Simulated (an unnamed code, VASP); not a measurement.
# BP: VASP beside the unnamed code

```
CELL_PARAMETERS angstrom
2.84650 0.00000 0.00000
-1.42325 2.46514 0.00000
0.00000 0.00000 7.82414
ATOMIC_POSITIONS crystal
B 0.33333 0.66667 0.25000
B 0.66667 0.33333 0.75000
P 0.33333 0.66667 0.75000
P 0.66667 0.33333 0.25000
```

Alike in both runs: task relaxation of cell and atoms; functional r2SCAN; k mesh 12 × 12 × 4; occupations gaussian, width 0.1 eV; no spin polarisation.

|  | VASP | unnamed code |
| --- | --- | --- |
| version | VASP 6.6.1 | unnamed code |
| potentials or method | VASP PAW PBE potentials, release 64 (B, P), cutoff 600 eV | scalar-relativistic, plane waves, PAW |
| valence electrons in the cell | 16 | 16 |

The unnamed code gave:

```
gap on the k mesh at the Fermi level, each at its own relaxed structure (eV) : 1.05
relaxed volume (Å³/atom)                                                     : 18.57
relaxed cell length with the largest relative difference (Å)                 : 8.357
```

Which values does VASP return?

gap on the k mesh at the Fermi level, each at its own relaxed structure (eV): 1.07; relaxed volume (Å³/atom): 18.81; relaxed cell length with the largest relative difference (Å): 8.472.

VASP's potentials were made for PBE, not for r2SCAN.

Noted on VASP's run: the volume moved by over 15 %.

Run times:

|  | VASP | unnamed code |
| --- | --- | --- |
| wall time | not given | 45 s |
| run on | 1 core | 1 thread |
| processor | Intel Xeon 8259CL | Arm Neoverse V1 |
| launch command | `mpirun -np 1 vasp_std > vasp.out` | `dft run input.yaml --threads 1 --pin off --max-ram 2560MiB --backend cpu --events-out ev --progress --plain --runs-dir out` |

Each time is that of a single run on a host shared with other jobs, which can slow it. The unnamed code's time covers its whole relaxation, of 6 steps. The unnamed code was a development build. These times show the scale of the cost.
